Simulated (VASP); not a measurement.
# TaN (P6_3mc) in VASP: further runs

Runs on TaN. Level: PBE. Tasks: single point.

Everything below comes from runs of VASP 6.6.1. Logs are shortened: lines on timing, memory, paths and dates and some standing lists are left out, and cuts for length are marked.

### Step 1. The cell of the first run

It takes space group P6_3mc (No. 186, hexagonal). The conventional cell has a = 3.050 Å, b = 3.050 Å, c = 4.940 Å, α = 90.00°, β = 90.00°, γ = 120.00°. Ta (site symmetry 3m) has 4 N at 1.85 to 1.90 Å within 2.5 Å. N (site symmetry 3m) has 4 Ta at 1.85 to 1.90 Å within 2.5 Å.

### Step 2. Single point, PBE

File INCAR:

```
ALGO = Normal
EDIFF = 1E-6
ENCUT = 700
GGA = PE
GGA_COMPAT = False
ISIF = 2
ISMEAR = 0
ISYM = -1
LASPH = True
LCHARG = False
LREAL = False
LWAVE = False
NBANDS = 24
NELM = 120
PREC = Accurate
SIGMA = 0.1
```

File KPOINTS:

```
explicit points
72
Reciprocal
  0.08333333   0.08333333   0.12500000 2
  0.08333333   0.08333333   0.37500000 2
  0.08333333   0.08333333   0.62500000 2
  0.08333333   0.08333333   0.87500000 2
  0.08333333   0.25000000   0.12500000 2
  0.08333333   0.25000000   0.37500000 2
  0.08333333   0.25000000   0.62500000 2
  0.08333333   0.25000000   0.87500000 2
  0.08333333   0.41666667   0.12500000 2
  0.08333333   0.41666667   0.37500000 2
  0.08333333   0.41666667   0.62500000 2
  0.08333333   0.41666667   0.87500000 2
  0.08333333   0.58333333   0.12500000 2
  0.08333333   0.58333333   0.37500000 2
  0.08333333   0.58333333   0.62500000 2
  0.08333333   0.58333333   0.87500000 2
  0.08333333   0.75000000   0.12500000 2
  0.08333333   0.75000000   0.37500000 2
  0.08333333   0.75000000   0.62500000 2
  0.08333333   0.75000000   0.87500000 2
  0.08333333   0.91666667   0.12500000 2
  0.08333333   0.91666667   0.37500000 2
  0.08333333   0.91666667   0.62500000 2
  0.08333333   0.91666667   0.87500000 2
  0.25000000   0.08333333   0.12500000 2
  0.25000000   0.08333333   0.37500000 2
  0.25000000   0.08333333   0.62500000 2
  0.25000000   0.08333333   0.87500000 2
  0.25000000   0.25000000   0.12500000 2
  0.25000000   0.25000000   0.37500000 2
  0.25000000   0.25000000   0.62500000 2
  0.25000000   0.25000000   0.87500000 2
  0.25000000   0.41666667   0.12500000 2
  0.25000000   0.41666667   0.37500000 2
  0.25000000   0.41666667   0.62500000 2
  0.25000000   0.41666667   0.87500000 2
  0.25000000   0.58333333   0.12500000 2
  0.25000000   0.58333333   0.37500000 2
  0.25000000   0.58333333   0.62500000 2
  0.25000000   0.58333333   0.87500000 2
  0.25000000   0.75000000   0.12500000 2
  0.25000000   0.75000000   0.37500000 2
  0.25000000   0.75000000   0.62500000 2
  0.25000000   0.75000000   0.87500000 2
  0.25000000   0.91666667   0.12500000 2
  0.25000000   0.91666667   0.37500000 2
  0.25000000   0.91666667   0.62500000 2
  0.25000000   0.91666667   0.87500000 2
  0.41666667   0.08333333   0.12500000 2
  0.41666667   0.08333333   0.37500000 2
  0.41666667   0.08333333   0.62500000 2
  0.41666667   0.08333333   0.87500000 2
  0.41666667   0.25000000   0.12500000 2
  0.41666667   0.25000000   0.37500000 2
  0.41666667   0.25000000   0.62500000 2
  0.41666667   0.25000000   0.87500000 2
  0.41666667   0.41666667   0.12500000 2
  0.41666667   0.41666667   0.37500000 2
  0.41666667   0.41666667   0.62500000 2
  0.41666667   0.41666667   0.87500000 2
  0.41666667   0.58333333   0.12500000 2
  0.41666667   0.58333333   0.37500000 2
  0.41666667   0.58333333   0.62500000 2
  0.41666667   0.58333333   0.87500000 2
  0.41666667   0.75000000   0.12500000 2
  0.41666667   0.75000000   0.37500000 2
  0.41666667   0.75000000   0.62500000 2
  0.41666667   0.75000000   0.87500000 2
  0.41666667   0.91666667   0.12500000 2
  0.41666667   0.91666667   0.37500000 2
  0.41666667   0.91666667   0.62500000 2
  0.41666667   0.91666667   0.87500000 2
```

File POSCAR:

```
TaN
1.0
    3.0500010905      0.0000000000      0.0000000000
   -1.5250005453      2.6413784260      0.0000000000
    0.0000000000      0.0000000000      4.9400000000
Ta N
2 2
Direct
    0.3333333333      0.6666666667      0.0000000000
    0.6666666667      0.3333333333      0.5000000000
    0.3333333333      0.6666666667      0.3850000000
    0.6666666667      0.3333333333      0.8850000000
```

Potentials or basis: VASP PAW PBE potentials, release 64 (Ta_pv, N).

Launch:

```sh
> cat potpaw_PBE.64/Ta_pv/POTCAR potpaw_PBE.64/N/POTCAR > POTCAR
> mpirun -np 1 vasp_std > vasp.out
```

OUTCAR:

```text
EDIFF = 1E-6
   ENCUT = 700
   GGA = PE
   ISIF = 2
   ISMEAR = 0
   ISYM = -1
   LASPH = True
   LREAL = False
   NELM = 120
   PREC = Accurate

 ion  position               nearest neighbor table
   1  0.333  0.667  0.000-   4 1.85   4 1.85   4 1.85   3 1.90   2 3.03   2 3.03   2 3.03   2 3.03
                             2 3.03   2 3.03
   2  0.667  0.333  0.500-   3 1.85   3 1.85   3 1.85   4 1.90   1 3.03   1 3.03   1 3.03   1 3.03
                             1 3.03   1 3.03
   3  0.333  0.667  0.385-   2 1.85   2 1.85   2 1.85   1 1.90
   4  0.667  0.333  0.885-   1 1.85   1 1.85   1 1.85   2 1.90

IMPORTANT INFORMATION: All symmetrisations will be switched off!
NOSYMM: (Re-)initialisation of all symmetry stuff for point group C_1.

----------------------------------------------------------------------------------------

                                     Primitive cell

  volume of cell :      39.7977

  direct lattice vectors                    reciprocal lattice vectors
     3.050001090  0.000000000  0.000000000     0.327868735  0.189295103  0.000000000
    -1.525000545  2.641378426  0.000000000     0.000000000  0.378590205  0.000000000
     0.000000000  0.000000000  4.940000000     0.000000000  0.000000000  0.202429150

  length of vectors
     3.050001090  3.050001091  4.940000000     0.378590205  0.378590205  0.202429150

  position of ions in fractional coordinates (direct lattice)
     0.333333333  0.666666667  0.000000000
     0.666666667  0.333333333  0.500000000
     0.333333333  0.666666667  0.385000000
     0.666666667  0.333333333  0.885000000

  ion indices of the primitive-cell ions
   primitive index   ion index
                 1           1
                 2           2
                 3           3
                 4           4

----------------------------------------------------------------------------------------

 KPOINTS: explicit points

Read explicit list of k-points.

 Found     72 k-points:

 Following reciprocal coordinates:
            Coordinates               Weight
  0.083333  0.083333  0.125000      0.013889
  0.083333  0.083333  0.375000      0.013889
  0.083333  0.083333  0.625000      0.013889
  0.083333  0.083333  0.875000      0.013889
  0.083333  0.250000  0.125000      0.013889
  0.083333  0.250000  0.375000      0.013889
[... 16 lines left out ...]
  0.083333  0.916667  0.625000      0.013889
  0.083333  0.916667  0.875000      0.013889
 [... further k-points ...]
   k-points           NKPTS =     72   k-points in BZ     NKDIM =     72   number of bands    NBANDS=     24
   number of dos      NEDOS =    301   number of ions     NIONS =      4
   total plane-waves  NPLWV =  37632
   dimension x,y,z NGX =    28 NGY =   28 NGZ =   48
   dimension x,y,z NGXF=    56 NGYF=   56 NGZF=   96
   ions per type =               2   2
   NGX,Y,Z   is equivalent  to a cutoff of  15.26, 15.26, 16.15 a.u.
   NGXF,Y,Z  is equivalent  to a cutoff of  30.52, 30.52, 32.31 a.u.
 SYSTEM =  unknown system
   PREC   = accura    normal or accurate (medium, high low for compatibility)
   ISTART =      0    job   : 0-new  1-cont  2-samecut
   ICHARG =      2    charge: 1-file 2-atom 10-const
   ISPIN  =      1    spin polarized calculation?
   LNONCOLLINEAR =      F non collinear calculations
   LSORBIT =      F    spin-orbit coupling
   LASPH  =      T    aspherical Exc in radial PAW
   ENCUT  =  700.0 eV  51.45 Ry    7.17 a.u.   6.58  6.58 10.66*2*pi/ulx,y,z
   NELM   =    120;   NELMIN=  2; NELMDL= -5     # of ELM steps
   EDIFF  = 0.1E-05   stopping-criterion for ELM
   LREAL  =      F    real-space projection
   EDIFFG = 0.1E-04   stopping-criterion for IOM
   NSW    =      0    number of steps for IOM
   IBRION =     -1    ionic relax: 0-MD 1-quasi-New 2-CG
   NFREE  =      0    steps in history (QN), initial steepest desc. (CG)
   ISIF   =      2    stress and relaxation
   ISYM   =     -1    0-nonsym 1-usesym 2-fastsym
   POTIM  = 0.5000    time-step for ionic-motion
   TEBEG  =    0.0;   TEEND  =   0.0 temperature during run
   PSTRESS=    0.0 pullay stress
   NELECT =      32.0000    total number of electrons
   NUPDOWN=      -1.0000    fix difference up-down
   EMIN   =  10.00;   EMAX   =-10.00  energy-range for DOS
   EFERMI =   0.00;   METHOD = LEGACY
   ISMEAR =     0;   SIGMA  =   0.10  broadening in eV -4-tet -1-fermi 0-gaus
   EFERMI_NEDOS =   21; number of points for ismear=-14 and -15
   IALGO  =     38    algorithm
   IMIX   =      4    mixing-type and parameters
     AMIX     =   0.40;   BMIX     =  1.00
     AMIX_MAG =   1.60;   BMIX_MAG =  1.00
  volume/ion in A,a.u.               =       9.95        67.14
  Fermi-wavevector in a.u.,A,eV,Ry     =   1.522319  2.876766 31.530886  2.317455
  Thomas-Fermi vector in A             =   2.630914
   LORBIT       =      0    0 simple, 1 ext, 2 COOP (PROOUT), +10 PAW based schemes
   GGA     = PE    functional components
   LHFCALC =     F    Hartree Fock is set to
   AEXX    =    0.0000 exact exchange contribution
   IVDW    =     0    specifies the selected vdW correction
   LEPSILON=     F    determine dielectric tensor
   LRPA    =     F    only Hartree local field effects (RPA)
 non-spin polarized calculation
 Gauss-broadening in eV      SIGMA  =   0.10
  energy-cutoff  :      700.00
  volume of cell :       39.80
 maximum number of plane-waves:      1702
 NGX is ok and might be reduce to    28

 number of electron      31.9999999 magnetization

 Free energy of the ion-electron system (eV)
  ---------------------------------------------------
  ext. energy  EPLUGINS =         0.00000000
  ---------------------------------------------------
  free energy    TOTEN  =       -37.69111406 eV

  energy without entropy =      -37.67767962  energy(sigma->0) =      -37.68439684

 E-fermi :   9.8478     XC(G=0): -13.5426

 val. band max:        9.7650917330   @ k =   0.2500   0.2500   0.8750
 cond. band min:       9.8481363948   @ k =   0.4167   0.5833   0.3750
 fundamental gap:      0.0830446618
 Fermi energy:         9.8478148515

 k-point     1 :       0.0833    0.0833    0.1250
  band No.  band energies     occupation
      1     -26.2112      2.00000
      2     -25.3968      2.00000
      3     -25.3163      2.00000
      4     -25.2379      2.00000
      5     -25.0692      2.00000
      6     -25.0233      2.00000
[... 16 lines left out ...]
     23      16.6591      0.00000
     24      17.3118      0.00000

 k-point     2 :       0.0833    0.0833    0.3750
  band No.  band energies     occupation
      1     -25.9436      2.00000
      2     -25.5519      2.00000
      3     -25.3060      2.00000
      4     -25.2155      2.00000
      5     -25.1554      2.00000
      6     -25.1273      2.00000
[... 16 lines left out ...]
     23      17.1633      0.00000
     24      17.1885      0.00000

 k-point     3 :       0.0833    0.0833    0.6250
  band No.  band energies     occupation
      1     -25.9436      2.00000
      2     -25.5519      2.00000
      3     -25.3060      2.00000
      4     -25.2155      2.00000
      5     -25.1554      2.00000
      6     -25.1273      2.00000
[... 16 lines left out ...]
     23      17.1633      0.00000
     24      17.1885      0.00000

 k-point     4 :       0.0833    0.0833    0.8750
  band No.  band energies     occupation
      1     -26.2112      2.00000
      2     -25.3968      2.00000
      3     -25.3163      2.00000
      4     -25.2379      2.00000
      5     -25.0692      2.00000
      6     -25.0233      2.00000
[... 16 lines left out ...]
     23      16.6591      0.00000
     24      17.3118      0.00000

 k-point     5 :       0.0833    0.2500    0.1250
  band No.  band energies     occupation
      1     -26.1210      2.00000
      2     -25.8218      2.00000
      3     -25.7113      2.00000
      4     -25.4146      2.00000
      5     -25.1816      2.00000
      6     -25.1198      2.00000
[... 16 lines left out ...]
     23      16.8520      0.00000
     24      17.9945      0.00000

 k-point     6 :       0.0833    0.2500    0.3750
  band No.  band energies     occupation
      1     -26.1167      2.00000
      2     -25.9756      2.00000
      3     -25.4657      2.00000
      4     -25.3558      2.00000
      5     -25.2583      2.00000
      6     -25.2013      2.00000
[... 16 lines left out ...]
     23      17.2733      0.00000
     24      18.0918      0.00000
[... 379 lines left out ...]
 k-point    21 :       0.0833    0.9167    0.1250
  band No.  band energies     occupation
      1     -26.2519      2.00000
      2     -25.2743      2.00000
      3     -25.2288      2.00000
      4     -25.1315      2.00000
      5     -25.0435      2.00000
      6     -25.0083      2.00000
[... 16 lines left out ...]
     23      16.3895      0.00000
     24      16.6219      0.00000

 k-point    22 :       0.0833    0.9167    0.3750
  band No.  band energies     occupation
      1     -25.9361      2.00000
      2     -25.4590      2.00000
      3     -25.2107      2.00000
      4     -25.1751      2.00000
      5     -25.1164      2.00000
      6     -25.0983      2.00000
[... 16 lines left out ...]
     23      16.7500      0.00000
     24      16.9878      0.00000

 k-point    23 :       0.0833    0.9167    0.6250
  band No.  band energies     occupation
      1     -25.9361      2.00000
      2     -25.4590      2.00000
      3     -25.2107      2.00000
      4     -25.1751      2.00000
      5     -25.1164      2.00000
      6     -25.0983      2.00000
[... 16 lines left out ...]
     23      16.7499      0.00000
     24      16.9878      0.00000

 k-point    24 :       0.0833    0.9167    0.8750
  band No.  band energies     occupation
      1     -26.2519      2.00000
      2     -25.2743      2.00000
      3     -25.2288      2.00000
      4     -25.1315      2.00000
      5     -25.0435      2.00000
      6     -25.0083      2.00000
[... 16 lines left out ...]
     23      16.3895      0.00000
     24      16.6219      0.00000

 [... further k-points ...]

------------------------ aborting loop because EDIFF is reached ----------------------------------------

  FORCE on cell =-STRESS in cart. coord.  units (eV):
  Direction    XX          YY          ZZ          XY          YZ          ZX
  --------------------------------------------------------------------------------------
  -------------------------------------------------------------------------------------
  Total       36.8299248     36.7796294     30.7523378     -0.0435819     -0.0000236      0.0000285
  in kB     1482.7019014   1480.6771058   1238.0299423     -1.7545243     -0.0009512      0.0011488
  external PRESSURE =    1400.4696498 kB  Pullay stress =       0.0000000 kB

 VOLUME and BASIS-vectors are now :
 -----------------------------------------------------------------------------
  energy-cutoff  :      700.00
  volume of cell :       39.80
      direct lattice vectors                 reciprocal lattice vectors
     3.050001090  0.000000000  0.000000000     0.327868735  0.189295103  0.000000000
    -1.525000545  2.641378426  0.000000000     0.000000000  0.378590205  0.000000000
     0.000000000  0.000000000  4.940000000     0.000000000  0.000000000  0.202429150

 POSITION                                       TOTAL-FORCE (eV/Angst)
 -----------------------------------------------------------------------------------
     -0.00000      1.76092      0.00000        -0.004269      0.002463      2.325943
      1.52500      0.88046      2.47000         0.004281     -0.002472      2.325915
     -0.00000      1.76092      1.90190         0.040621     -0.023456     -2.325770
      1.52500      0.88046      4.37190        -0.040634      0.023464     -2.326088
 -----------------------------------------------------------------------------------
    total drift:                               -0.000067      0.000045      0.000450

  FREE ENERGIE OF THE ION-ELECTRON SYSTEM (eV)
  ---------------------------------------------------
  free  energy   TOTEN  =       -37.6911140613 eV

  energy  without entropy=      -37.6776796191  energy(sigma->0) =      -37.68439684
```

Run time: 70 s. Hardware: 1 thread of Intel Xeon 6975P-C (Granite Rapids), shared host; peak memory 0.24 GiB.

Results:

```yaml
Free_energy: -37.6911 eV
Pressure: 140.0 GPa
Largest_force: 2.327 eV/Å
Band_gap_on_the_k_mesh: zero (bands 16 and 17 overlap by 1.30 eV)
```

Forces in eV/Å, atoms in the order of the input:
```
Ta  -0.004  0.002  2.326
Ta   0.004 -0.002  2.326
N    0.041 -0.023 -2.326
N   -0.041  0.023 -2.326
```

Levels at points of the mesh, in eV from the Fermi level:
```tsv
k point	band 13	band 14	band 15	band 16	band 17	band 18	band 19	band 20
(0.08, 0.08, 0.12)	-7.58	-7.54	-1.69	-1.07	0.76	1.12	2.89	3.26
```

Caveat: the stress differs along the axes, from 124 to 148 GPa; spin-orbit coupling is left out, which moves the levels of the heavy elements; forces of over 1 eV/Å act on the atoms, so gaps and moduli don't describe the material at rest.

(Part 1 of 2 ends here.)

The gap in the log of VASP goes by the Fermi energy; the results here count the filled bands.